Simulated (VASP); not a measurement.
**TiAl3: single point with PBEsol**

Crystal: TiAl3.

```
Ti Al
1.0
     0.00000   -3.94834    0.00000
     0.00000    0.00000   -3.94834
    11.84503   -0.78967    0.00000
Ti Al
3 9
Direct
  0.98333 0.00000 0.08333
  0.91667 0.00000 0.41667
  0.85000 0.00000 0.75000
  0.31667 0.00000 0.91667
  0.45000 0.00000 0.25000
  0.38333 0.00000 0.58333
  0.81667 0.50000 0.91667
  0.95000 0.50000 0.25000
  0.88333 0.50000 0.58333
  0.35000 0.50000 0.75000
  0.48333 0.50000 0.08333
  0.41667 0.50000 0.41667
```

This cell differs from its parent crystal: the part above a cut slid along it.

| Item | Value |
| --- | --- |
| Program | VASP 6.6.1 |
| Task | single point |
| Functional | PBEsol |
| Potentials or basis | VASP PAW PBE potentials, release 64 (Ti_sv, Al) |
| Cutoff | 500 eV |
| k mesh | 12 × 12 × 4 |
| Occupations | gaussian, width 0.15 eV |
| Spin | no spin polarisation |
| Dipole correction | no |
| Further INCAR settings | ALGO = Normal; EDIFF = 1e-06; NBANDS = 44 |

- Pressure: 3.1 GPa
- Largest force: 3.180 eV/Å
- Band gap on the k mesh: zero (an odd number of electrons rules out a gap without spin polarisation)

Forces on the atoms (eV/Å):
```
Ti   2.329  2.166  0.000
Ti   0.059  0.026  0.000
Ti  -0.249 -0.034  0.000
Al  -2.064 -1.922  0.000
Al  -0.070 -0.103  0.000
Al  -0.006  0.009  0.000
Al  -1.811 -1.665  0.000
Al  -0.020  0.006  0.000
Al   0.002 -0.026  0.000
Al   0.041 -0.057  0.000
Al   1.791  1.619  0.000
Al   0.000 -0.019  0.000
```

Stress tensor (GPa, compression positive):
```
 7.49  5.99  0.00
 5.99  2.88  0.00
 0.00  0.00 -0.94
```

Levels at points of the mesh, in eV from the Fermi level:
| k point | band 28 | band 29 | band 30 | band 31 | band 32 | band 33 | band 34 | band 35 | band 36 | band 37 |
| --- | --- | --- | --- | --- | --- | --- | --- | --- | --- | --- |
| (0.00, 0.00, 0.00) | -1.64 | -0.61 | -0.29 | -0.08 | 0.16 | 0.20 | 0.29 | 0.32 | 0.38 | 0.54 |
| (0.50, 0.00, 0.00) | -1.05 | -0.89 | -0.08 | 0.35 | 0.52 | 0.55 | 0.72 | 0.82 | 0.83 | 0.99 |
| (0.00, 0.50, 0.00) | -1.08 | -0.86 | 0.09 | 0.26 | 0.64 | 0.66 | 0.75 | 0.91 | 0.98 | 1.02 |
| (0.50, 0.50, 0.00) | -2.81 | -2.62 | -2.54 | -1.25 | -1.24 | 0.71 | 0.77 | 0.82 | 0.89 | 0.94 |
| (0.00, 0.00, 0.50) | -1.43 | -1.12 | -0.43 | 0.20 | 0.25 | 0.26 | 0.26 | 0.30 | 0.40 | 0.58 |
| (0.50, 0.00, 0.50) | -1.13 | -0.44 | -0.31 | -0.05 | 0.38 | 0.59 | 0.79 | 0.89 | 0.97 | 1.02 |
| (0.00, 0.50, 0.50) | -1.16 | -0.57 | -0.32 | 0.41 | 0.48 | 0.61 | 0.79 | 0.82 | 0.99 | 1.00 |
| (0.50, 0.50, 0.50) | -2.04 | -1.84 | -1.83 | -1.63 | -1.32 | -0.94 | 0.17 | 0.90 | 0.95 | 1.13 |

It took 46 min on 1 thread of Oxide Virtual Turin-like Processor, on a shared host, peak memory 0.97 GiB.

Caveat: the cell differs from its parent crystal (the part above a cut slid along it); the stress differs along the axes, from -1 to 7 GPa; the PAW data sets were made with another functional, which shifts forces and pressure a little.
